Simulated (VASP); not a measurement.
# ZrAl14N16 (a cell with a defect) in VASP: a series of runs

ZrAl14N16 (a cell with a defect) is run at these levels: PBE; tasks: single point.

All numbers are computed with VASP 6.6.1; they aren't measurements. Logs are shortened: lines on timing, memory, paths and dates and some standing lists are left out, and cuts for length are marked.

## 1. The cell of the first run

The cell holds a defect, 31 atoms: a = 6.260 Å, b = 6.260 Å, c = 10.035 Å, α = 90.00°, β = 90.00°, γ = 120.00°.

## 2. Single point, PBE

INCAR

```
SYSTEM = ZrAl14N16
  PREC = Accurate
  ENCUT = 520
  EDIFF = 1E-6
  ISMEAR = -1
  SIGMA = 0.01
  LREAL = Auto
  LASPH = .TRUE.
  NELM = 120
  ALGO = Normal
  ISIF = 2
  LWAVE = .FALSE.
  LCHARG = .TRUE.
  GGA = PE
  LELF = .TRUE.
  LVHAR = .TRUE.
  NBANDS = 88
  NELECT = 136.0
  GGA_COMPAT = .FALSE.
```

KPOINTS

```
Automatic mesh
0
G
  1 1 1
  0 0 0
```

POSCAR

```
ZrAl14N16
1.0
    6.2595139100      0.0000000600      0.0000000000
   -3.1297570100      5.4208980300      0.0000000000
    0.0000000000      0.0000000000     10.0348065900
Zr N Al
1 16 14
Direct
    0.2992449981      0.1970907728      0.2750821329
    0.3569788025      0.1443504331      0.4864280100
    0.1356909626      0.3649166579      0.1748870777
    0.3292133190      0.1714345068      0.9792856406
    0.1767583300      0.3259828869      0.7563210045
    0.3582881089      0.6722395364      0.4230650548
    0.1507134942      0.8429357951      0.2019548640
    0.3358620744      0.6893795012      0.9443566166
    0.1656161918      0.8160096290      0.6890132797
    0.8311719174      0.1439316781      0.4221191472
    0.6555324376      0.3483917148      0.2018330878
    0.8124416763      0.1659317232      0.9444276693
    0.6865027725      0.3366550982      0.6885272714
    0.8435794919      0.6579509391      0.4459369456
    0.6645397875      0.8357617013      0.1837439500
    0.8314479279      0.6696423600      0.9393219406
    0.6698994912      0.8329490676      0.6888801431
    0.3347136450      0.1677567028      0.6838154715
    0.1617083152      0.3401460386      0.9710104438
    0.3286405742      0.6823856416      0.2447790077
    0.1801513571      0.8011257480      0.4979664486
    0.3383147713      0.6663932728      0.7539136836
    0.1639585278      0.8447840127      1.0025178771
    0.8174270533      0.1719762936      0.2438226365
    0.7004582297      0.3212735138      0.4971751030
    0.8362913403      0.1643524643      0.7538779081
    0.6559700600      0.3370797515      1.0023745759
    0.8246320887      0.6739462595      0.2562103192
    0.6731211852      0.8293651596      0.4909650182
    0.8377394184      0.6644520760      0.7453879587
    0.6629915567      0.8384442827      0.9968237963
```

Potentials or basis: VASP PAW PBE potentials, release 64 (Zr_sv, N, Al).

The run is started by

```
> cat potpaw_PBE.64/Zr_sv/POTCAR potpaw_PBE.64/N/POTCAR potpaw_PBE.64/Al/POTCAR > POTCAR
> mpirun -np 1 vasp_gam > vasp.out
```

OUTCAR:

```text
SYSTEM = ZrAl14N16
   PREC = Accurate
   ENCUT = 520
   EDIFF = 1E-6
   ISMEAR = -1
   LREAL = Auto
   LASPH = .TRUE.
   NELM = 120
   ISIF = 2
   GGA = PE
   NELECT = 136.0

 ion  position               nearest neighbor table
   1  0.299  0.197  0.275-   3 2.06   7 2.06  11 2.07   2 2.20  24 2.96  20 2.97  21 3.14  28 3.14
                            25 3.15  28 3.15  20 3.33  24 3.34  23 3.35  27 3.36  19 3.41
   2  0.357  0.144  0.486-  21 1.86  25 1.87  18 2.00   1 2.20
   3  0.136  0.365  0.175-  20 1.87  24 1.87   1 2.06  19 2.06
   4  0.329  0.171  0.979-  23 1.79  27 1.79  19 1.82
   5  0.177  0.326  0.756-  22 1.85  26 1.85  18 1.86  19 2.16
   6  0.358  0.672  0.423-  20 1.80  21 1.83  29 1.84
   7  0.151  0.843  0.202-  28 1.85  20 1.89  23 2.00   1 2.06
   8  0.336  0.689  0.944-  31 1.85  23 1.87  19 1.91  22 1.92
   9  0.166  0.816  0.689-  22 1.87  30 1.87  18 1.91  21 1.92
  10  0.831  0.144  0.422-  24 1.80  25 1.84  29 1.84
  11  0.656  0.348  0.202-  28 1.85  24 1.88  27 2.00   1 2.07
  12  0.812  0.166  0.944-  31 1.85  27 1.87  19 1.91  26 1.92
  13  0.687  0.337  0.689-  26 1.87  30 1.87  18 1.91  25 1.93
  14  0.844  0.658  0.446-  25 1.90  21 1.90  29 1.91  28 1.91
  15  0.665  0.836  0.184-  31 1.88  28 1.89  24 1.92  20 1.92
  16  0.831  0.670  0.939-  27 1.91  23 1.91  31 1.92  30 1.95
  17  0.670  0.833  0.689-  30 1.91  26 1.91  22 1.91  29 1.99
  18  0.335  0.168  0.684-   5 1.86   9 1.91  13 1.91   2 2.00  21 2.73  25 2.73  26 3.19  22 3.19
                            30 3.19  30 3.19  22 3.23  26 3.23
  19  0.162  0.340  0.971-   4 1.82   8 1.91  12 1.91   3 2.06   5 2.16  26 2.80  22 2.81  27 3.12
                            23 3.12  31 3.14  31 3.14  23 3.17  27 3.17  24 3.31  20 3.32   1 3.41
  20  0.329  0.682  0.245-   6 1.80   3 1.87   7 1.89  15 1.92  21 2.93   1 2.97  23 3.01  24 3.06
                            31 3.08  29 3.10  28 3.13  28 3.13  24 3.20  19 3.32   1 3.33
  21  0.180  0.801  0.498-   6 1.83   2 1.86  14 1.90   9 1.92  18 2.73  20 2.93  29 3.00  25 3.00
                            22 3.02  30 3.11  28 3.11   1 3.14  25 3.26  29 3.27
  22  0.338  0.666  0.754-   5 1.85   9 1.87  17 1.91   8 1.92  19 2.81  31 3.01  21 3.02  26 3.12
                            30 3.13  30 3.13  26 3.14  23 3.14  18 3.19  29 3.20  18 3.23
  23  0.164  0.845  0.003-   4 1.79   8 1.87  16 1.91   7 2.00  20 3.01  27 3.08  31 3.12  19 3.12
                            30 3.13  28 3.14  22 3.14  31 3.14  19 3.17  27 3.18   1 3.35
  24  0.817  0.172  0.244-  10 1.80   3 1.87  11 1.88  15 1.92  25 2.93   1 2.96  27 3.00  20 3.06
                            31 3.07  29 3.10  28 3.12  28 3.14  20 3.20  19 3.31   1 3.34
  25  0.700  0.321  0.497-  10 1.84   2 1.87  14 1.90  13 1.93  18 2.73  24 2.93  29 3.00  21 3.00
                            26 3.03  28 3.10  30 3.12   1 3.15  21 3.26  29 3.27
  26  0.836  0.164  0.754-   5 1.85  13 1.87  17 1.91  12 1.92  19 2.80  31 3.01  25 3.03  22 3.12
                            30 3.13  30 3.13  22 3.14  27 3.14  18 3.19  29 3.20  18 3.23
  27  0.656  0.337  0.002-   4 1.79  12 1.87  16 1.91  11 2.00  24 3.00  23 3.08  31 3.12  19 3.12
                            30 3.13  28 3.13  26 3.14  31 3.14  19 3.17  23 3.18   1 3.36
  28  0.825  0.674  0.256-  11 1.85   7 1.85  15 1.89  14 1.91  29 2.88  25 3.10  21 3.11  24 3.12
                            20 3.13  20 3.13  27 3.13   1 3.14  23 3.14  24 3.14  31 3.15   1 3.15
  29  0.673  0.829  0.491-   6 1.84  10 1.84  14 1.91  17 1.99  28 2.88  25 3.00  21 3.00  20 3.10
                            24 3.10  30 3.12  22 3.20  26 3.20  21 3.27  25 3.27
  30  0.838  0.664  0.745-   9 1.87  13 1.87  17 1.91  16 1.95  21 3.11  29 3.12  25 3.12  26 3.13
                            22 3.13  23 3.13  27 3.13  22 3.13  26 3.13  31 3.15  18 3.19  18 3.19
  31  0.663  0.838  0.997-   8 1.85  12 1.85  15 1.88  16 1.92  22 3.01  26 3.01  24 3.07  20 3.08
                            23 3.12  27 3.12  19 3.14  19 3.14  27 3.14  23 3.14  28 3.15  30 3.15

  LATTYP: Found a hexagonal cell.
 ALAT       =     6.2595139100
 C/A-ratio  =     1.6031287308

  Lattice vectors:

 A1 = (   6.2595139100,   0.0000000600,   0.0000000000)
 A2 = (  -3.1297570100,   5.4208980300,   0.0000000000)
 A3 = (   0.0000000000,   0.0000000000,  10.0348065900)

Analysis of symmetry for initial positions (statically):
=====================================================================
 Subroutine PRICEL returns:
 Original cell was already a primitive cell.

 Routine SETGRP: Setting up the symmetry group for a
 hexagonal supercell.

 Subroutine GETGRP returns: Found  1 space group operations
 (whereof  1 operations were pure point group operations)
 out of a pool of 24 trial point group operations.

The static configuration has the point symmetry C_1 .

Analysis of symmetry for dynamics (positions and initial velocities):
=====================================================================
 Subroutine PRICEL returns:
 Original cell was already a primitive cell.

 Routine SETGRP: Setting up the symmetry group for a
 hexagonal supercell.

 Subroutine GETGRP returns: Found  1 space group operations
 (whereof  1 operations were pure point group operations)
 out of a pool of 24 trial point group operations.

The dynamic configuration has the point symmetry C_1 .

 Subroutine INISYM returns: Found  1 space group operations
 (whereof  1 operations are pure point group operations),
 and found     1 'primitive' translations

----------------------------------------------------------------------------------------

                                     Primitive cell

  volume of cell :     340.5029

  direct lattice vectors                    reciprocal lattice vectors
     6.259513910  0.000000060  0.000000000     0.159756813  0.092235641  0.000000000
    -3.129757010  5.420898030  0.000000000    -0.000000002  0.184471279  0.000000000
     0.000000000  0.000000000 10.034806590     0.000000000  0.000000000  0.099653141

  length of vectors
     6.259513910  6.259513910 10.034806590     0.184471279  0.184471279  0.099653141

  position of ions in fractional coordinates (direct lattice)
     0.299244998  0.197090773  0.275082133
     0.356978803  0.144350433  0.486428010
     0.135690963  0.364916658  0.174887078
     0.329213319  0.171434507  0.979285641
     0.176758330  0.325982887  0.756321005
     0.358288109  0.672239536  0.423065055
[... 23 lines left out ...]
     0.837739418  0.664452076  0.745387959
     0.662991557  0.838444283  0.996823796

  ion indices of the primitive-cell ions
   primitive index   ion index
                 1           1
                 2           2
                 3           3
                 4           4
                 5           5
                 6           6
[... 23 lines left out ...]
                30          30
                31          31

----------------------------------------------------------------------------------------

 KPOINTS: Automatic mesh

Automatic generation of k-mesh.
 Grid dimensions read from file:
 generate k-points for:    1    1    1

 Generating k-lattice:

  Cartesian coordinates                     Fractional coordinates (reciprocal lattice)
     0.159756813  0.092235641  0.000000000     1.000000000  0.000000000  0.000000000
    -0.000000002  0.184471279  0.000000000     0.000000000  1.000000000  0.000000000
     0.000000000  0.000000000  0.099653141     0.000000000  0.000000000  1.000000000

  Length of vectors
     0.184471279  0.184471279  0.099653141

  Shift w.r.t. Gamma in fractional coordinates (k-lattice)
     0.000000000  0.000000000  0.000000000

 Subroutine IBZKPT returns following result:
 ===========================================

 Found      1 irreducible k-points:

 Following reciprocal coordinates:
            Coordinates               Weight
  0.000000  0.000000  0.000000      1.000000
   k-points           NKPTS =      1   k-points in BZ     NKDIM =      1   number of bands    NBANDS=     88
   number of dos      NEDOS =    301   number of ions     NIONS =     31
   total plane-waves  NPLWV = 184320
   dimension x,y,z NGX =    48 NGY =   48 NGZ =   80
   dimension x,y,z NGXF=    96 NGYF=   96 NGZF=  160
   ions per type =               1  16  14
   NGX,Y,Z   is equivalent  to a cutoff of  12.75, 12.75, 13.25 a.u.
   NGXF,Y,Z  is equivalent  to a cutoff of  25.50, 25.50, 26.51 a.u.
 SYSTEM =  ZrAl14N16
   PREC   = accura    normal or accurate (medium, high low for compatibility)
   ISTART =      0    job   : 0-new  1-cont  2-samecut
   ICHARG =      2    charge: 1-file 2-atom 10-const
   ISPIN  =      1    spin polarized calculation?
   LNONCOLLINEAR =      F non collinear calculations
   LSORBIT =      F    spin-orbit coupling
   LASPH  =      T    aspherical Exc in radial PAW
   ENCUT  =  520.0 eV  38.22 Ry    6.18 a.u.  11.64 11.64 18.66*2*pi/ulx,y,z
   NELM   =    120;   NELMIN=  2; NELMDL= -5     # of ELM steps
   EDIFF  = 0.1E-05   stopping-criterion for ELM
   LREAL  =      T    real-space projection
   EDIFFG = 0.1E-04   stopping-criterion for IOM
   NSW    =      0    number of steps for IOM
   IBRION =     -1    ionic relax: 0-MD 1-quasi-New 2-CG
   NFREE  =      0    steps in history (QN), initial steepest desc. (CG)
   ISIF   =      2    stress and relaxation
   ISYM   =      2    0-nonsym 1-usesym 2-fastsym
   POTIM  = 0.5000    time-step for ionic-motion
   TEBEG  =    0.0;   TEEND  =   0.0 temperature during run
   PSTRESS=    0.0 pullay stress
   NELECT =     136.0000    total number of electrons
   NUPDOWN=      -1.0000    fix difference up-down
   EMIN   =  10.00;   EMAX   =-10.00  energy-range for DOS
   EFERMI =   0.00;   METHOD = LEGACY
   ISMEAR =    -1;   SIGMA  =   0.01  broadening in eV -4-tet -1-fermi 0-gaus
   EFERMI_NEDOS =   21; number of points for ismear=-14 and -15
   IALGO  =     38    algorithm
   IMIX   =      4    mixing-type and parameters
     AMIX     =   0.40;   BMIX     =  1.00
     AMIX_MAG =   1.60;   BMIX_MAG =  1.00
  volume/ion in A,a.u.               =      10.98        74.12
  Fermi-wavevector in a.u.,A,eV,Ry     =   1.205630  2.278311 19.776675  1.453545
  Thomas-Fermi vector in A             =   2.341321
   LORBIT       =      0    0 simple, 1 ext, 2 COOP (PROOUT), +10 PAW based schemes
   GGA     = PE    functional components
   LHFCALC =     F    Hartree Fock is set to
   AEXX    =    0.0000 exact exchange contribution
   IVDW    =     0    specifies the selected vdW correction
   LEPSILON=     F    determine dielectric tensor
   LRPA    =     F    only Hartree local field effects (RPA)
 non-spin polarized calculation
  energy-cutoff  :      520.00
  volume of cell :      340.50
 maximum number of plane-waves:      4582
 NGX is ok and might be reduce to    48
   NGX = 23   NGY = 23   NGZ = 37

 number of electron     135.9999999 magnetization

 Free energy of the ion-electron system (eV)
  ---------------------------------------------------
  ext. energy  EPLUGINS =         0.00000000
  ---------------------------------------------------
  free energy    TOTEN  =      -210.02476470 eV

  energy without entropy =     -210.02476470  energy(sigma->0) =     -210.02476470

 E-fermi :   7.5956     XC(G=0): -10.7929

 val. band max:        7.3080054031   @ k =   0.0000   0.0000   0.0000
 cond. band min:       9.2149307883   @ k =   0.0000   0.0000   0.0000
 fundamental gap:      1.9069253852
 Fermi energy:         7.5956420116

 k-point     1 :       0.0000    0.0000    0.0000
  band No.  band energies     occupation
      1     -41.7814      2.00000
      2     -20.1320      2.00000
      3     -20.0092      2.00000
      4     -19.8716      2.00000
      5      -9.2711      2.00000
      6      -8.5006      2.00000
[... 72 lines left out ...]
     79      11.6768      0.00000
     80      11.8303      0.00000
 [bands above 80 left out]

------------------------ aborting loop because EDIFF is reached ----------------------------------------

  FORCE on cell =-STRESS in cart. coord.  units (eV):
  Direction    XX          YY          ZZ          XY          YZ          ZX
  --------------------------------------------------------------------------------------
  -------------------------------------------------------------------------------------
  Total       37.4993927     42.9469791     13.1118005      4.2840579     -3.6245357      6.7490431
  in kB      176.4468710    202.0795412     61.6952969     20.1578896    -17.0546224     31.7564487
  external PRESSURE =     146.7405697 kB  Pullay stress =       0.0000000 kB

 VOLUME and BASIS-vectors are now :
 -----------------------------------------------------------------------------
  energy-cutoff  :      520.00
  volume of cell :      340.50
      direct lattice vectors                 reciprocal lattice vectors
     6.259513910  0.000000060  0.000000000     0.159756813  0.092235641  0.000000000
    -3.129757010  5.420898030  0.000000000    -0.000000002  0.184471279  0.000000000
     0.000000000  0.000000000 10.034806590     0.000000000  0.000000000  0.099653141

 POSITION                                       TOTAL-FORCE (eV/Angst)
 -----------------------------------------------------------------------------------
      1.25628      1.06841      2.76040         0.513691     -0.145622     -0.591138
      1.78273      0.78251      4.88121        -0.263793      0.149068      0.157727
     -0.29274      1.97818      1.75496         0.009092     -0.015791      0.106009
      1.52417      0.92933      9.82694        -0.062752      0.029835      0.432170
      0.08617      1.76712      7.58954         0.050364     -0.035835      0.046381
      0.13876      3.64414      4.24538        -0.081579      0.167963      0.115218
[... 23 lines left out ...]
      3.16427      3.60193      7.47982        -0.007145     -0.003449     -0.007242
      1.52588      4.54512     10.00293         0.007987     -0.004441     -0.014716
 -----------------------------------------------------------------------------------
    total drift:                                0.015142      0.003133     -0.006532

  FREE ENERGIE OF THE ION-ELECTRON SYSTEM (eV)
  ---------------------------------------------------
  free  energy   TOTEN  =      -210.0247646988 eV

  energy  without entropy=     -210.0247646988  energy(sigma->0) =     -210.02476470
```

It took 58 s on 1 thread of Intel Xeon 8481C, shared host; peak memory 0.42 GiB.

Results:

* Free energy: -210.0248 eV
* Largest force: 0.797 eV/Å

Forces in eV/Å, atoms in the order of the input:
```
Zr   0.514 -0.146 -0.591
N   -0.264  0.149  0.158
N    0.009 -0.016  0.106
N   -0.063  0.030  0.432
N    0.050 -0.036  0.046
N   -0.082  0.168  0.115
N    0.067 -0.164 -0.048
N   -0.008 -0.021  0.006
N   -0.019 -0.001 -0.003
N   -0.223 -0.024  0.146
N    0.132  0.007  0.010
N    0.005  0.010  0.000
N   -0.012  0.008  0.000
N   -0.049  0.019  0.004
N    0.042 -0.020  0.001
N    0.029 -0.026 -0.005
N   -0.007 -0.005  0.066
Al  -0.065  0.037 -0.612
Al   0.009 -0.014 -0.047
Al   0.055 -0.034  0.122
Al  -0.103  0.107 -0.045
Al  -0.003 -0.006 -0.025
Al   0.024 -0.032 -0.048
Al   0.076 -0.035  0.170
Al  -0.123  0.016 -0.028
Al  -0.002 -0.002 -0.025
Al   0.034 -0.016 -0.036
Al   0.006  0.025  0.101
Al  -0.031  0.028  0.051
Al  -0.007 -0.003 -0.007
Al   0.008 -0.004 -0.015
```

Caveat: the k points lie up to 1.16 Å⁻¹ apart, too coarse for converged energies, forces and pressures; the cell carries a net charge on a neutralising background, which shifts energy and pressure; the cell is charged against a uniform background, so pressure and absolute levels hang on convention.

(Part 1 of 3 ends here.)
